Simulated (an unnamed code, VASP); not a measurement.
Cu in VASP and in the unnamed code

The input INCAR:

```
  ALGO = Fast
  EDIFF = 1E-6
  ENCUT = 520
  ISIF = 2
  ISMEAR = 0
  LASPH = True
  LCHARG = False
  LREAL = False
  LWAVE = False
  NBANDS = 12
  NELM = 100
  PREC = Accurate
  SIGMA = 0.15
```

Contents of KPOINTS:

```
k-points
0
Gamma
  24 24 24
```

File POSCAR:

```
Cu
1.0
   -1.4307408935      1.4307408935      1.2280049089
    1.4307408935     -1.4307408935      1.2280049089
    1.4307408935      1.4307408935     -1.2280049089
Cu
1
Direct
    0.0000000000      0.0000000000      0.0000000000
```

Input for the unnamed code:

```yaml
crystal:
  lattice:
    - [-1.4307408935, 1.4307408935, 1.2280049089]
    - [1.4307408935, -1.4307408935, 1.2280049089]
    - [1.4307408935, 1.4307408935, -1.2280049089]
  atoms:
    - { symbol: Cu, position: [0.0, 0.0, 0.0] }
basis:
  ecutwfc: 520.0
kpoints:
  mp_grid: { grid: [24, 24, 24] }
hamiltonian:
  xc: lda
  pseudopotentials: { kind: paw, paw: { folder: soft_1 } }
scf:
  occupations: { method: gaussian, width: 0.15 }
output:
  forces: true
  stress: true
  eigenvalues: true
```

Alike in both runs: task single point; functional LDA; k mesh 24 × 24 × 24; occupations gaussian, width 0.15 eV; no spin polarisation.

|  | VASP | unnamed code |
| --- | --- | --- |
| version | VASP 6.6.1 | unnamed code |
| potentials or method | VASP PAW LDA potentials, release 64 (Cu) | scalar-relativistic, plane waves, PAW |
| plane-wave cutoff (eV) | 520 | 520 |
| valence electrons in the cell | 11 | 19 |

|  | VASP | unnamed code | unnamed code less VASP |
| --- | --- | --- | --- |
| gap on the k mesh at the Fermi level (eV) | none | none | - |
| pressure (GPa) | 21.8 | 20.0 | -1.71 |
| traceless stress, the component that is largest in VASP (GPa) | 5.01 | 4.94 | -0.076 |

The unnamed code warns that its potentials were made for another functional, while VASP's fit it. LDA's correlation is that of Perdew and Zunger in VASP and of Perdew and Wang (1992) in the unnamed code. A gap of «none» marks a metal or a gap that the smearing closes. VASP's potentials hold 11 valence electrons a cell and the unnamed code's 19, so a difference there can come from the potentials and not from the codes.

Cost of the runs:

|  | VASP | unnamed code |
| --- | --- | --- |
| wall time | not given | 4.1 s |
| run on | 1 core | 1 thread |
| processor | AMD EPYC 7R13 (Zen 3) | AMD EPYC 9R45 (Zen 5) |
| launch command | `mpirun -np 1 vasp_std > vasp.out` | `dft run input.yaml --threads 1 --pin off --max-ram 2048MiB --backend cpu --events-out ev --progress --plain --runs-dir out` |

Each run was timed once on a shared host, so it is rough. A time includes anything else that the run computed. The unnamed code was a development build. These times show the scale of the cost.
